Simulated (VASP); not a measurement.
# Mg2Si3N (P6/mmm) in VASP: relaxation of cell and atoms with PBE

Aim: the relaxation of cell and atoms of Mg2Si3N with PBE.

All numbers are computed with VASP 6.6.1; they aren't measurements. Logs are shortened: lines on timing, memory, paths and dates and some standing lists are left out, and cuts for length are marked.

## Step 1: The cell of the first run

It takes space group P6/mmm (No. 191, hexagonal). Conventional cell: a = 4.409 Å, b = 4.409 Å, c = 5.537 Å, α = 90.00°, β = 90.00°, γ = 120.00°. Mg (site symmetry 6mm) has 1 N at 1.31 Å within 1.8 Å. Within 2.9 Å of Si (site symmetry mmm) lie 4 Si at 2.20 Å and 4 Mg at 2.64 Å. N (site symmetry 6/mmm) has 2 Mg at 1.31 Å within 1.8 Å.

The cell was generated, and may not be a known phase.

## Step 2: Relaxation of cell and atoms, PBE, collinear spin, ferromagnetic start

Contents of INCAR:

```
ALGO = Normal ; EDIFF = 1E-7
EDIFFG = -0.04 ; ENCUT = 800
GGA = PE ; GGA_COMPAT = False
IBRION = 2 ; ISIF = 3
ISMEAR = 0 ; ISPIN = 2
KPAR = 8 ; LASPH = True
LCHARG = False ; LORBIT = 11
LREAL = False ; LWAVE = False
MAGMOM = 0 0 0 0 0 1 ; NELM = 200
NELMIN = 4 ; NSW = 90
PREC = Accurate ; SIGMA = 0.1
```

Contents of KPOINTS:

```
k-points
0
Gamma
  6 6 4
```

Contents of POSCAR:

```
Mg2Si3N
1.0
    4.4092767100      0.0000000000      0.0000000000
   -2.2046383600      3.8185456400      0.0000000000
    0.0000000000      0.0000000000      5.5373542800
Mg Si N
2 3 1
Direct
    0.0000000000      0.0000000000      0.2626454600
    0.0000000000      0.0000000000      0.7373545400
    0.5000000000      0.0000000000      0.0000000000
    0.0000000000      0.5000000000      0.0000000000
    0.5000000000      0.5000000000      0.0000000000
    0.0000000000      0.0000000000      0.5000000000
```

Potentials or basis: VASP PAW PBE potentials, release 64 (Mg, Si, N).

Command:

```
> cat potpaw_PBE.64/Mg/POTCAR potpaw_PBE.64/Si/POTCAR potpaw_PBE.64/N/POTCAR > POTCAR
> mpirun -np 8 vasp_std > vasp.out
```

OUTCAR:

```text
EDIFF = 1E-7
   EDIFFG = -0.04
   ENCUT = 800
   GGA = PE
   IBRION = 2
   ISIF = 3
   ISMEAR = 0
   ISPIN = 2
   LASPH = True
   LORBIT = 11
   LREAL = False
   NELM = 200
   NELMIN = 4
   NSW = 90
   PREC = Accurate

 ion  position               nearest neighbor table
   1  0.000  0.000  0.263-   6 1.31   2 2.63   5 2.64   5 2.64   4 2.64   4 2.64   3 2.64   3 2.64
                             2 2.91
   2  0.000  0.000  0.737-   6 1.31   1 2.63   5 2.64   5 2.64   4 2.64   4 2.64   3 2.64   3 2.64
                             1 2.91
   3  0.500  0.000  0.000-   4 2.20   4 2.20   5 2.20   5 2.20   1 2.64   1 2.64   2 2.64   2 2.64

   4  0.000  0.500  0.000-   3 2.20   3 2.20   5 2.20   5 2.20   1 2.64   2 2.64   1 2.64   2 2.64

   5  0.500  0.500  0.000-   3 2.20   3 2.20   4 2.20   4 2.20   1 2.64   2 2.64   1 2.64   2 2.64

   6  0.000  0.000  0.500-   1 1.31   2 1.31

 -----------------------------------------------------------------------------
|                                                                             |
|           W    W    AA    RRRRR   N    N  II  N    N   GGGG   !!!           |
|           W    W   A  A   R    R  NN   N  II  NN   N  G    G  !!!           |
|           W    W  A    A  R    R  N N  N  II  N N  N  G       !!!           |
|           W WW W  AAAAAA  RRRRR   N  N N  II  N  N N  G  GGG   !            |
|           WW  WW  A    A  R   R   N   NN  II  N   NN  G    G                |
|           W    W  A    A  R    R  N    N  II  N    N   GGGG   !!!           |
|                                                                             |
|     The distance between some ions is very small. Please check the          |
|     nearest-neighbor list in the OUTCAR file.                               |
|     I HOPE YOU KNOW WHAT YOU ARE DOING!                                     |
|                                                                             |
 -----------------------------------------------------------------------------

  LATTYP: Found a hexagonal cell.
 ALAT       =     4.4092767100
 C/A-ratio  =     1.2558418635

  Lattice vectors:

 A1 = (   4.4092767100,   0.0000000000,   0.0000000000)
 A2 = (  -2.2046383600,   3.8185456400,   0.0000000000)
 A3 = (   0.0000000000,   0.0000000000,   5.5373542800)

Analysis of symmetry for initial positions (statically):
=====================================================================
 Subroutine PRICEL returns:
 Original cell was already a primitive cell.

 Routine SETGRP: Setting up the symmetry group for a
 hexagonal supercell.

 Subroutine GETGRP returns: Found 24 space group operations
 (whereof 24 operations were pure point group operations)
 out of a pool of 24 trial point group operations.

The static configuration has the point symmetry D_6h.

Analysis of symmetry for dynamics (positions and initial velocities):
=====================================================================
 Subroutine PRICEL returns:
 Original cell was already a primitive cell.

 Routine SETGRP: Setting up the symmetry group for a
 hexagonal supercell.

 Subroutine GETGRP returns: Found 24 space group operations
 (whereof 24 operations were pure point group operations)
 out of a pool of 24 trial point group operations.

The dynamic configuration has the point symmetry D_6h.

Analysis of structural, dynamic, and magnetic symmetry:
=====================================================================
 Subroutine PRICEL returns:
 Original cell was already a primitive cell.

 Routine SETGRP: Setting up the symmetry group for a
 hexagonal supercell.

 Subroutine GETGRP returns: Found 24 space group operations
 (whereof 24 operations were pure point group operations)
 out of a pool of 24 trial point group operations.

The overall configuration has the point symmetry D_6h.

 Subroutine INISYM returns: Found 24 space group operations
 (whereof 24 operations are pure point group operations),
 and found     1 'primitive' translations

----------------------------------------------------------------------------------------

                                     Primitive cell

  volume of cell :      93.2326

  direct lattice vectors                    reciprocal lattice vectors
     4.409276710  0.000000000  0.000000000     0.226794566  0.130939904  0.000000000
    -2.204638360  3.818545640  0.000000000     0.000000000  0.261879808  0.000000000
     0.000000000  0.000000000  5.537354280     0.000000000  0.000000000  0.180591660
[... 71 lines left out ...]
   number of dos      NEDOS =    301   number of ions     NIONS =      6
   total plane-waves  NPLWV =  95256
   dimension x,y,z NGX =    42 NGY =   42 NGZ =   54
   dimension x,y,z NGXF=    84 NGYF=   84 NGZF=  108
   ions per type =               2   3   1
   NGX,Y,Z   is equivalent  to a cutoff of  15.84, 15.84, 16.21 a.u.
   NGXF,Y,Z  is equivalent  to a cutoff of  31.67, 31.67, 32.42 a.u.
 SYSTEM =  unknown system
   PREC   = accura    normal or accurate (medium, high low for compatibility)
   ISTART =      0    job   : 0-new  1-cont  2-samecut
   ICHARG =      2    charge: 1-file 2-atom 10-const
   ISPIN  =      2    spin polarized calculation?
   LNONCOLLINEAR =      F non collinear calculations
   LSORBIT =      F    spin-orbit coupling
   LASPH  =      T    aspherical Exc in radial PAW
   ENCUT  =  800.0 eV  58.80 Ry    7.67 a.u.  10.17 10.17 12.77*2*pi/ulx,y,z
   NELM   =    200;   NELMIN=  4; NELMDL= -5     # of ELM steps
   EDIFF  = 0.1E-06   stopping-criterion for ELM
   LREAL  =      F    real-space projection
   EDIFFG = -.4E-01   stopping-criterion for IOM
   NSW    =     90    number of steps for IOM
   IBRION =      2    ionic relax: 0-MD 1-quasi-New 2-CG
   NFREE  =      1    steps in history (QN), initial steepest desc. (CG)
   ISIF   =      3    stress and relaxation
   ISYM   =      2    0-nonsym 1-usesym 2-fastsym
   POTIM  = 0.5000    time-step for ionic-motion
   TEBEG  =    0.0;   TEEND  =   0.0 temperature during run
   PSTRESS=    0.0 pullay stress
   NELECT =      21.0000    total number of electrons
   NUPDOWN=      -1.0000    fix difference up-down
   EMIN   =  10.00;   EMAX   =-10.00  energy-range for DOS
   EFERMI =   0.00;   METHOD = LEGACY
   ISMEAR =     0;   SIGMA  =   0.10  broadening in eV -4-tet -1-fermi 0-gaus
   EFERMI_NEDOS =   21; number of points for ismear=-14 and -15
   IALGO  =     38    algorithm
   IMIX   =      4    mixing-type and parameters
     AMIX     =   0.40;   BMIX     =  1.00
     AMIX_MAG =   1.60;   BMIX_MAG =  1.00
  volume/ion in A,a.u.               =      15.54       104.86
  Fermi-wavevector in a.u.,A,eV,Ry     =   0.996075  1.882309 13.499230  0.992165
  Thomas-Fermi vector in A             =   2.128139
   LORBIT       =     11    0 simple, 1 ext, 2 COOP (PROOUT), +10 PAW based schemes
   GGA     = PE    functional components
   LHFCALC =     F    Hartree Fock is set to
   AEXX    =    0.0000 exact exchange contribution
   IVDW    =     0    specifies the selected vdW correction
   LEPSILON=     F    determine dielectric tensor
   LRPA    =     F    only Hartree local field effects (RPA)
 conjugate gradient relaxation of ions
 spin polarized calculation
 Gauss-broadening in eV      SIGMA  =   0.10
  energy-cutoff  :      800.00
  volume of cell :       93.23
 maximum number of plane-waves:      4826
 NGX is ok and might be reduce to    42

--------------------------------------- Ionic step        1  -------------------------------------------

 number of electron      20.9999999 magnetization       0.0003591

 number of electron      20.9999999 magnetization      -0.0000057

 Free energy of the ion-electron system (eV)
  ---------------------------------------------------
  ext. energy  EPLUGINS =         0.00000000
  ---------------------------------------------------
  free energy    TOTEN  =        -6.48628745 eV

  energy without entropy =       -6.45725171  energy(sigma->0) =       -6.47176958

 E-fermi :   5.0880     XC(G=0):  -9.3865

 val. band max:        5.0600478076   @ k =   0.3333   0.3333   0.5000
 cond. band min:       5.0904667101   @ k =   0.3333   0.0000   0.2500
 fundamental gap:      0.0304189025
 Fermi energy:         5.0880356361
[... 842 lines left out ...]
 number of electron      20.9998017 magnetization       1.0353903

 number of electron      20.9998008 magnetization      -4.7206635

------------------------ aborting loop EDIFF was not reached (unconverged)  ----------------------------

  FORCE on cell =-STRESS in cart. coord.  units (eV):
  Direction    XX          YY          ZZ          XY          YZ          ZX
  --------------------------------------------------------------------------------------
  -------------------------------------------------------------------------------------
  Total      -97.3640739    -97.3640736   4200.3233031      0.0000002      0.0000000      0.0000000
  in kB     -147.6744038   -147.6744034   6370.7301353      0.0000003      0.0000000      0.0000000
  external PRESSURE =    2025.1271093 kB  Pullay stress =       0.0000000 kB
[... 780 lines left out ...]
      2      -8.5293      1.00000
      3      -8.5293      1.00000
      4      -6.1224      1.00000
      5      -2.5617      1.00000
      6      -1.5203      1.00000
      7      -1.5203      1.00000
      8      -1.3024      1.00000
      9      -1.3024      1.00000
     10      -0.9581      0.97740
     11      -0.9581      0.97740
     12      -0.7783      0.29439
     13      -0.6125      0.00196
     14       1.4741      0.00000
     15       1.8947      0.00000

[... ionic steps 4 to 27 ...]

--------------------------------------- Ionic step       28  -------------------------------------------

 number of electron      21.0000001 magnetization       0.0006185

 number of electron      21.0000001 magnetization      -0.0000227
[... 81 lines left out ...]
 number of electron      21.0000001 magnetization       0.0001641

 number of electron      21.0000001 magnetization      -0.0000365

 Free energy of the ion-electron system (eV)
  ---------------------------------------------------
  ext. energy  EPLUGINS =         0.00000000
  ---------------------------------------------------
  free energy    TOTEN  =       -23.20767085 eV

  energy without entropy =      -23.15373014  energy(sigma->0) =      -23.18070049

 E-fermi :   1.6621     XC(G=0):  -7.6593

 val. band max:        1.6571172592   @ k =   0.3333   0.0000   0.0000
 cond. band min:       1.6718949307   @ k =   0.1667   0.0000   0.2500
 fundamental gap:      0.0147776715
 Fermi energy:         1.6621292823
[... 792 lines left out ...]
  FREE ENERGIE OF THE ION-ELECTRON SYSTEM (eV)
  ---------------------------------------------------
  free  energy   TOTEN  =       -23.2076708471 eV

  energy  without entropy=      -23.1537301388  energy(sigma->0) =      -23.18070049

 reached required accuracy - stopping structural energy minimisation

 total charge

# of ion       s       p       d       tot
------------------------------------------
    1        0.187   0.144   0.038   0.369
    2        0.187   0.144   0.038   0.369
    3        0.804   0.821   0.000   1.625
    4        0.804   0.821   0.000   1.625
    5        0.804   0.821   0.000   1.625
    6        1.285   2.250   0.000   3.535
--------------------------------------------------
tot          4.071   5.002   0.076   9.149

 magnetization (x)

# of ion       s       p       d       tot
------------------------------------------
    1        0.000  -0.000  -0.000  -0.000
    2        0.000  -0.000  -0.000  -0.000
    3       -0.000  -0.000   0.000  -0.000
    4       -0.000  -0.000   0.000  -0.000
    5       -0.000  -0.000   0.000  -0.000
    6        0.000  -0.000   0.000  -0.000
--------------------------------------------------
tot         -0.000  -0.000  -0.000  -0.000
```

Wall time 29 min (8 MPI ranks of AMD EPYC 7R13 (Zen 3), shared host); peak memory 0.47 GiB.

Results:

```yaml
Free_energy: -23.2077 eV
Relaxed_volume: 24.87 Å³/atom
Relaxed_cell: a = 4.874 Å, b = 4.874 Å, c = 7.255 Å, α = 90.00°, β = 90.00°, γ = 120.00°
Space_group_after_relaxing_to_0.1_Å: P6/mmm (No. 191)
Pressure_after_relaxing: 0.1 GPa
Largest_force_after_relaxing: 0.031 eV/Å
Net_moment: 0.00 μB per cell
Valence_electrons_inside_the_program's_atomic_spheres: Mg 0.37; Si 1.62; N 3.54
```

Forces on the atoms (eV/Å):
```
Mg   0.000  0.000  0.031
Mg   0.000  0.000 -0.031
Si   0.000  0.000  0.000
Si   0.000  0.000  0.000
Si   0.000  0.000  0.000
N    0.000  0.000  0.000
```

Final structure:
```yaml
crystal:
  lattice:
    - [4.87374, 0.00000, 0.00000]
    - [-2.43687, 4.22078, 0.00000]
    - [0.00000, 0.00000, 7.25491]
  atoms:
    - { symbol: Mg, position: [0.00000, 0.00000, 0.23631] }
    - { symbol: Mg, position: [0.00000, 0.00000, 0.76369] }
    - { symbol: Si, position: [0.50000, 0.00000, 0.00000] }
    - { symbol: Si, position: [0.00000, 0.50000, 0.00000] }
    - { symbol: Si, position: [0.50000, 0.50000, 0.00000] }
    - { symbol: N, position: [0.00000, 0.00000, 0.50000] }
```

Caveat: the volume moved by over 15 % at a fixed basis, so the end points are rough.
